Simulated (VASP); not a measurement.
Wanted: the native input for a VASP 6.6.1 run.

```yaml
Task: electric field gradients
Functional: PBE
Potentials_or_basis: VASP PAW PBE potentials, release 64 (Mo_sv, Se)
Cutoff: 400 eV
k_mesh: 8 × 8 × 8
Occupations: fermi-dirac, width 0.05 eV
Spin: no spin polarisation
Dipole_correction: no
Further_INCAR_settings: ALGO = Normal; EDIFF = 1e-08; NBANDS = 17
```

The structure of MoSe lies in POSCAR:

```
MoSe
1.0
    0.0000000000      2.8928795100      2.8928795100
    2.8928795100      0.0000000000      2.8928795100
    2.8928795100      2.8928795100      0.0000000000
Mo Se
1 1
Direct
    0.0000000000      0.0000000000      0.0000000000
    0.5000000000      0.5000000000      0.5000000000
```

One way to write it, as run:

INCAR

```
SYSTEM = MoSe
ALGO = Normal
EDIFF = 1E-8
ENCUT = 400
GGA = PE
GGA_COMPAT = .FALSE.
ISIF = 2
ISMEAR = -1
LASPH = .TRUE.
LCHARG = .FALSE.
LEFG = .TRUE.
LREAL = .FALSE.
LWAVE = .FALSE.
NBANDS = 17
NELM = 120
PREC = Accurate
SIGMA = 0.05
```

KPOINTS

```
k-points
0
G
  8 8 8
  0 0 0
```

Potentials or basis: VASP PAW PBE potentials, release 64 (Mo_sv, Se).

The run is started by

```sh
$ cat potpaw_PBE.64/Mo_sv/POTCAR potpaw_PBE.64/Se/POTCAR > POTCAR
$ mpirun -np 1 vasp_std > vasp.out
```

Results of the run:

```yaml
Pressure: -20.6 GPa
Band_gap_on_the_k_mesh: zero (bands 10 and 11 overlap by 1.21 eV)
Largest_electric_field_gradient_by_atom: under 0.05 V/Å² on every atom
```

Caveat: the cell stands under tension.

It took 21 s on 1 thread of Intel Xeon 8481C, with other jobs on the host, peak memory 0.16 GiB.
